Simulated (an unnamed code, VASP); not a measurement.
## One calculation of CdO2, two programs

```xyz
12
Lattice="5.3893 0.0000 0.0000 0.0000 5.3893 0.0000 0.0000 0.0000 5.3893" Properties=species:S:1:pos:R:3 pbc="T T T"
Cd    2.6947    0.0000    0.0000
Cd    0.0000    0.0000    2.6947
Cd    0.0000    2.6947    0.0000
Cd    2.6947    2.6947    2.6947
O     0.4322    2.2625    3.1268
O     2.2625    3.1268    0.4322
O     3.1268    0.4322    2.2625
O     4.9572    4.9572    4.9572
O     0.4322    0.4322    0.4322
O     2.2625    4.9572    3.1268
O     3.1268    2.2625    4.9572
O     4.9572    3.1268    2.2625
```

Alike in both runs: task single point; functional r2SCAN; k mesh 6 × 6 × 6; occupations gaussian, width 0.02 eV; no spin polarisation.

|  | VASP | unnamed code |
| --- | --- | --- |
| version | VASP 6.6.1 | unnamed code |
| potentials or method | VASP PAW PBE potentials, release 64 (Cd, O) | scalar-relativistic, plane waves, PAW |
| plane-wave cutoff (eV) | 520 | 500 |
| valence electrons in the cell | 96 | 128 |

The unnamed code gave:

* gap on the k mesh at the Fermi level (eV): 1.78
* least direct gap on the mesh (eV): 1.81
* pressure (GPa): -5.0
* rms of the force components (eV/Å): 0.034

Task: Which values does VASP return?

Result: gap on the k mesh at the Fermi level (eV): 1.77; least direct gap on the mesh (eV): 1.79; pressure (GPa): -3.7; rms of the force components (eV/Å): 0.059.

VASP's potentials were made for PBE, not for r2SCAN. Atom by atom the forces differ by 0.093 eV/Å (rms over components). The functional is the same, so the differences come from potentials, cutoffs and numerics. VASP's potentials hold 96 valence electrons a cell and the unnamed code's 128, so a difference there can come from the potentials and not from the codes.

Run times:

|  | VASP | unnamed code |
| --- | --- | --- |
| wall time | not given | 176 s |
| run on | 1 core | 1 thread |
| processor | Intel Xeon Platinum 8259CL (Skylake/Cascade Lake) | AMD EPYC (Zen 3) |
| launch command | `mpirun -np 1 vasp_std > vasp.out` | `dft run input.yaml --threads 1 --pin off --max-ram 2560MiB --backend cpu --events-out ev --progress --plain --runs-dir out` |

Each time is that of a single run on a shared host, so it is rough. A time includes anything else that the run computed. The unnamed code was a development build. These times show the scale of the cost.
